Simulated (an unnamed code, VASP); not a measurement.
Hf: VASP beside the unnamed code

```
Hf
1.0
    -1.85013    1.85013    1.80500
     1.85013   -1.85013    1.80500
     1.85013    1.85013   -1.80500
Hf
1
Direct
  0.00000 0.00000 0.00000
```

Change from the starting cell: strain +0.025 along x and y, +0.000 along z, atoms carried along.

Alike in both runs: task single point; functional r2SCAN; k mesh 18 × 18 × 18; occupations gaussian, width 0.15 eV; no spin polarisation.

|  | VASP | unnamed code |
| --- | --- | --- |
| version | VASP 6.6.1 | unnamed code |
| potentials or method | VASP PAW PBE potentials, release 64 (Hf_pv) | scalar-relativistic, plane waves, PAW |
| plane-wave cutoff (eV) | 520 | 500 |
| valence electrons in the cell | 10 | 26 |

```tsv
	VASP	unnamed code	unnamed code less VASP
gap on the k mesh at the Fermi level (eV)	none	none	-
pressure (GPa)	-9.6	-9.2	+0.48
traceless stress, the component that is largest in VASP (GPa)	-1.23	-1.20	+0.034
```

VASP's potentials were made for PBE, not for r2SCAN. A gap of «none» marks a metal or a gap that the smearing closes. The functional is the same, so the differences come from potentials, cutoffs and numerics. VASP's potentials hold 10 valence electrons a cell and the unnamed code's 26, so a difference there can come from the potentials and not from the codes.

Spin-orbit coupling is off throughout.

Cost of the runs:

- unnamed code: 25 s of wall time on 1 thread of an Arm Neoverse V1, started by `dft run input.yaml --threads 1 --pin off --max-ram 2560MiB --backend cpu --events-out ev --progress --plain --runs-dir out`.

Each run was timed once on a host shared with other jobs, which can slow it. A time includes anything else that the run computed. The unnamed code was a development build.
